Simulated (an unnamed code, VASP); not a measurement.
**One calculation of Li16Cu, two programs**

```
Li Cu
1.0
     6.98000    0.00000    0.00000
     0.00000    6.98000    0.00000
     0.00000    0.00000    6.98000
Li Cu
16 1
Cartesian
  0.1564 -0.6421 -0.5837
  3.3799 -0.1620 -0.0762
  -0.0134 3.4868 0.3291
  -0.0141 0.3294 3.5590
  2.0502 1.8080 1.8345
  3.4697 3.7954 0.1707
  3.4705 0.1146 3.8265
  4.8786 1.6932 1.7194
  -0.0908 3.2049 3.2450
  1.5801 5.6011 1.8852
  1.6284 1.8176 5.6479
  3.6171 3.4029 3.5200
  5.4031 5.6604 1.7941
  5.3568 1.7269 5.7080
  1.7223 4.8589 4.9010
  5.2708 5.0169 5.0596
  0.0148 1.0042 1.0562
```

Alike in both runs: functional r2SCAN; dispersion D3(BJ); k mesh 2 × 2 × 2; occupations fermi-dirac, width 0.1 eV; no spin polarisation.

The unnamed code relaxed the structure, and its values are those at the end. VASP's run is a single point on that final structure, the one shown.

```csv
,VASP,unnamed code
version,VASP 6.6.1,unnamed code
potentials or method,"VASP PAW PBE potentials, release 64 (Li_sv, Cu)","scalar-relativistic, plane waves, PAW"
plane-wave cutoff (eV),520,500
valence electrons in the cell,59,67
```

The unnamed code gave:

```
rms of the force components (eV/Å) : 0.022
```

**Question.** Estimate VASP's values.

**Answer.** rms of the force components (eV/Å): 0.031.

VASP's potentials were made for PBE, not for r2SCAN. VASP's potentials hold 59 valence electrons a cell and the unnamed code's 67, so a difference there can come from the potentials and not from the codes. The unnamed code's warnings: dispersion damping borrowed.

The k mesh is coarse, so the values compare programs but aren't converged. Noted on VASP's run: the cutoff is under 1.25 times that of the potentials, so the pressure is a little rough.

Time and hardware:

- unnamed code: 138 s of wall time on 2 threads of an Intel Xeon Platinum 8488C (Sapphire Rapids), started by `dft run input.yaml --threads 2 --pin off --max-ram 5120MiB --backend cpu --events-out ev --progress --plain --runs-dir out`.

Each time is that of a single run on a host shared with other jobs, which can slow it. The unnamed code's time covers its whole relaxation, of 14 steps. The unnamed code was a development build. These times show the scale of the cost.
